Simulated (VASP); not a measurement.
Input of a VASP 6.6.1 run:

The input INCAR:

```
SYSTEM = Al32H
ALGO = Normal
EDIFF = 1E-6
ENCUT = 520
GGA = PE
ISIF = 2
ISMEAR = 0
LASPH = .TRUE.
LCHARG = .FALSE.
LREAL = Auto
LWAVE = .FALSE.
NBANDS = 70
NELM = 80
PREC = Accurate
SIGMA = 0.05
```

Contents of KPOINTS:

```
k-points
0
G
  3 3 3
  0 0 0
```

File POSCAR:

```
Al32H
1.0
    8.1000000000      0.0000000000      0.0000000000
    0.0000000000      8.1000000000      0.0000000000
    0.0000000000      0.0000000000      8.1000000000
Al H
32 1
Direct
    0.4955813580      0.0021172840     -0.0047279012
    0.7472322222      0.2526328395     -0.0005698765
    0.7425479012     -0.0040340741      0.2331397531
   -0.0009892593      0.0011088889     -0.0008083951
    0.2485908642      0.2523834568     -0.0020929630
    0.4972065432      0.5013082716     -0.0011081481
    0.7482639506      0.7495692593     -0.0048564198
    0.2467996296      0.0011402469      0.2476937037
    0.4970848148      0.2510906173      0.2491127160
    0.7472304938      0.5008035802      0.2475492593
    0.4970133333      0.0025093827      0.4977017284
    0.7425192593      0.2671429630      0.5042270370
    0.7485071605      0.0024295062      0.7497528395
   -0.0014740741      0.5023120988     -0.0021123457
    0.2475014815      0.7510346914     -0.0011337037
    0.0012896296      0.2550708642      0.2451318519
    0.2485924691      0.5022925926      0.2478183951
    0.4978292593      0.7517464198      0.2468556790
    0.0124460494     -0.0039641975      0.5041353086
    0.2467875309      0.2524986420      0.4990641975
    0.4955574074      0.5049479012      0.4980896296
    0.7485041975      0.7504480247      0.4977841975
    0.2511651852      0.0022407407      0.7503280247
    0.4978376543      0.2533411111      0.7484554321
    0.7482619753      0.5050644444      0.7506672840
   -0.0026479012      0.7508527160      0.2488914815
   -0.0009834568      0.5010288889      0.4990976543
    0.2511720988      0.7498893827      0.4979648148
   -0.0026534568      0.2513091358      0.7493555556
    0.2475020988      0.5013370370      0.7491671605
    0.4976959259      0.7517613580      0.7484535802
   -0.0004346914      0.7516662963      0.7485462963
    0.8099686420      0.0643227160      0.4359413580
```

Potentials or basis: VASP PAW PBE potentials, release 64 (Al, H).

Run with:

```sh
$ cat potpaw_PBE.64/Al/POTCAR potpaw_PBE.64/H/POTCAR > POTCAR
$ mpirun -np 1 vasp_std > vasp.out
```

Problem. Estimate the pressure.

Solution. 0.5 GPa.

Problem. Predict the band gap on the k mesh.

Solution. Zero (an odd number of electrons rules out a gap without spin polarisation).

Problem. Estimate the largest force.

Solution. 0.012 eV/Å.

Stress tensor (GPa, compression positive):
```
 0.48 -0.14  0.14
-0.14  0.48  0.15
 0.14  0.15  0.48
```

Cost: the PBE single point behind this (33 atoms in its input) took 13 min of wall time on one MPI rank of AMD EPYC 7R13 (Zen 3). The host was shared with other jobs, which can slow a run.
